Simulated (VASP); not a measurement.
# GaAs (I-4m2) in VASP: further runs, part 2 of 2

VASP 6.6.1. Earlier steps stand in the parts before.

## (4) Single point, r2SCAN, non-collinear spin, zero start, spin-orbit coupling (epitaxial xy strain +2.0%)

POSCAR

```
GaAs
1.0
    0.0000000000      2.8897467974      2.7844347822
    2.8897467974      0.0000000000      2.7844347822
    2.8897467974      2.8897467974      0.0000000000
Ga As
1 1
Direct
    0.0000000000      0.0000000000      0.0000000000
    0.2500000000      0.2500000000      0.2500000000
```

INCAR.step1

```
SYSTEM = GaAs
  PREC = Accurate
  ENCUT = 520
  ISMEAR = -1
  SIGMA = 0.02
  LREAL = .False.
  LASPH = .True.
  NELM = 150
  LNONCOLLINEAR = .True.
  MAGMOM = 0 0 0 0 0 0
  LSORBIT = .True.
  GGA_COMPAT = .False.
  NBANDS = 30
  GGA = PE
  ALGO = Normal
  EDIFF = 1E-4
  LWAVE = .True.
  LCHARG = .False.
```

INCAR.step2

```
SYSTEM = GaAs
  PREC = Accurate
  ENCUT = 520
  EDIFF = 1E-6
  ISMEAR = -1
  SIGMA = 0.02
  LREAL = .False.
  LASPH = .True.
  NELM = 150
  ALGO = Normal
  ISIF = 2
  LWAVE = .False.
  LCHARG = .False.
  LNONCOLLINEAR = .True.
  MAGMOM = 0 0 0 0 0 0
  LORBIT = 11
  LSORBIT = .True.
  GGA_COMPAT = .False.
  LORBMOM = .True.
  METAGGA = R2SCAN
  LMIXTAU = .True.
  NBANDS = 30
  ISTART = 1
```

KPOINTS

```
Automatic mesh
0
Gamma
  8 8 8
  0 0 0
```

Potentials or basis: VASP PAW PBE potentials, release 64 (Ga_d, As).

Started as:

```bash
> cat potpaw_PBE.64/Ga_d/POTCAR potpaw_PBE.64/As/POTCAR > POTCAR
> cp INCAR.step1 INCAR
> mpirun -np 1 vasp_ncl > vasp.out
> cp INCAR.step2 INCAR
> mpirun -np 1 vasp_ncl > vasp.out
```

OUTCAR:

```text
SYSTEM = GaAs
   PREC = Accurate
   ENCUT = 520
   EDIFF = 1E-6
   ISMEAR = -1
   LREAL = .False.
   LASPH = .True.
   NELM = 150
   ISIF = 2
   LNONCOLLINEAR = .True.
   LORBIT = 11
   LSORBIT = .True.
   METAGGA = R2SCAN
   ISTART = 1

 ion  position               nearest neighbor table
   1  0.000  0.000  0.000-   2 2.47   2 2.47   2 2.47   2 2.47
   2  0.250  0.250  0.250-   1 2.47   1 2.47   1 2.47   1 2.47

  LATTYP: Found a body centered tetragonal cell.
 ALAT       =     4.0867191127
 C/A-ratio  =     1.3626749015

  Lattice vectors:

 A1 = (   0.0000000000,  -2.8897467974,  -2.7844347822)
 A2 = (   0.0000000000,   2.8897467974,  -2.7844347822)
 A3 = (   2.8897467974,   0.0000000000,   2.7844347822)

Analysis of symmetry for initial positions (statically):
=====================================================================
[... 1083 lines left out ...]
     0.0000000     0.0000000     0.0000000     0.0000000     0.0000000     0.0000000     0.0000000
     0.0000000     0.0000000     0.0000000     0.0000000     0.0000000     0.0000000     0.0000000
     0.0000000     0.0000000     0.0000000     0.0000000     0.0000000     0.0000000     0.0000000
     0.0000000     0.0000000     0.0000000     0.0000000     0.0000000     0.0000000     0.0000000
     0.0000000     0.0000000     0.0000000     0.0000000     0.0000000     0.0000000     0.0000000

 total charge

# of ion       s       p       d       tot
------------------------------------------
    1        0.847   0.766   9.994  11.607
    2        1.205   1.618   0.030   2.854
--------------------------------------------------
tot          2.052   2.384  10.024  14.460

 magnetization (x)

# of ion       s       p       d       tot
------------------------------------------
    1        0.000   0.000   0.000   0.000
    2       -0.000   0.000  -0.000   0.000
--------------------------------------------------
tot         -0.000   0.000  -0.000   0.000

 magnetization (y)

# of ion       s       p       d       tot
------------------------------------------
    1        0.000   0.000   0.000   0.000
    2        0.000   0.000   0.000   0.000
--------------------------------------------------
tot          0.000   0.000   0.000   0.000

 magnetization (z)

# of ion       s       p       d       tot
------------------------------------------
    1        0.000  -0.000   0.000  -0.000
    2       -0.000   0.000   0.000   0.000
--------------------------------------------------
tot         -0.000   0.000   0.000  -0.000
```

OUTCAR.step1:

```text
SYSTEM = GaAs
   PREC = Accurate
   ENCUT = 520
   ISMEAR = -1
   LREAL = .False.
   LASPH = .True.
[... 1079 lines left out ...]
     0.0000000     0.0000000     0.0000000     0.0000000     0.0000000     0.0000000     0.0000000
     0.0000000     0.0000000     0.0000000     0.0000000     0.0000000     0.0000000     0.0000000
     0.0000000     0.0000000     0.0000000     0.0000000     0.0000000     0.0000000     0.0000000
     0.0000000     0.0000000     0.0000000     0.0000000     0.0000000     0.0000000     0.0000000
     0.0000000     0.0000000     0.0000000     0.0000000     0.0000000     0.0000000     0.0000000
     0.0000000     0.0000000     0.0000000     0.0000000     0.0000000     0.0000000     0.0000000

=======================================================================

 ========================================================
```

OSZICAR.step1:

```text
N       E                     dE             d eps       ncg     rms          rms(c)
DAV:   1     0.130679079894E+03    0.13068E+03   -0.83040E+03  5826   0.167E+03
DAV:   2     0.894077615687E+01   -0.12174E+03   -0.11507E+03  5526   0.442E+02
DAV:   3    -0.784886771084E+01   -0.16790E+02   -0.16557E+02  6198   0.115E+02
DAV:   4    -0.842269353265E+01   -0.57383E+00   -0.57267E+00  6200   0.230E+01
DAV:   5    -0.843274129218E+01   -0.10048E-01   -0.10046E-01  6050   0.301E+00    0.282E+00
DAV:   6    -0.829272425433E+01    0.14002E+00   -0.18414E-01  7646   0.826E+00    0.163E+00
DAV:   7    -0.827593828601E+01    0.16786E-01   -0.93022E-02  5874   0.219E+00    0.579E-01
DAV:   8    -0.827700867037E+01   -0.10704E-02   -0.15343E-02  6434   0.189E+00    0.123E-01
DAV:   9    -0.827723193923E+01   -0.22327E-03   -0.20598E-03  6396   0.910E-01    0.687E-02
DAV:  10    -0.827728849842E+01   -0.56559E-04   -0.25548E-04  6054   0.144E-01
   1 F= -.82772885E+01 E0= -.82772671E+01  d E =-.428691E-04  mag=    -0.0000     0.0000     0.0000
```

Run time: 32 min. Hardware: 1 thread of Oxide Virtual Turin-like, shared host; peak memory 0.4 GiB.

Results:

```yaml
Free_energy: -27.0571 eV
Pressure: -1.4 GPa
Net_moment: 0.00 μB per cell
Valence_electrons_inside_the_program's_atomic_spheres: Ga 11.61; As 2.85
```

Stress tensor (GPa, compression positive):
```
-2.21  0.00  0.00
 0.00 -2.21  0.00
 0.00  0.00  0.08
```

Moments on the atoms (μB; x, y, z):
```
Ga  0.00 0.00 0.00
As  0.00 0.00 0.00
```

Caveat: the cell differs from its parent crystal (epitaxial xy strain +2.0%); the PAW data sets were made with another functional, which shifts forces and pressure a little.

## (5) The runs side by side

```csv
cell,pressure (GPa),moment (μB)
"a = 4.016, b = 4.016, c = 4.127 Å, angles 59.1, 59.1, 61.8°, 2 atoms",-2.2,0.00
"a = 4.019, b = 4.019, c = 4.167 Å, angles 58.8, 58.8, 62.4°, 2 atoms",-2.8,0.00
"a = 4.013, b = 4.013, c = 4.087 Å, angles 59.4, 59.4, 61.2°, 2 atoms",-1.4,0.00
```

Alike in all rows: task single point; level r2SCAN; potentials or basis VASP PAW PBE potentials, release 64 (Ga_d, As); spin non-collinear, zero start, SOC; k mesh 8 × 8 × 8; cutoff (eV) 520; smearing fermi-dirac 0.02 eV.

Caveats: the PAW data sets were made with another functional, which shifts forces and pressure a little.

Absolute energies hang on the potentials; compare differences alone.
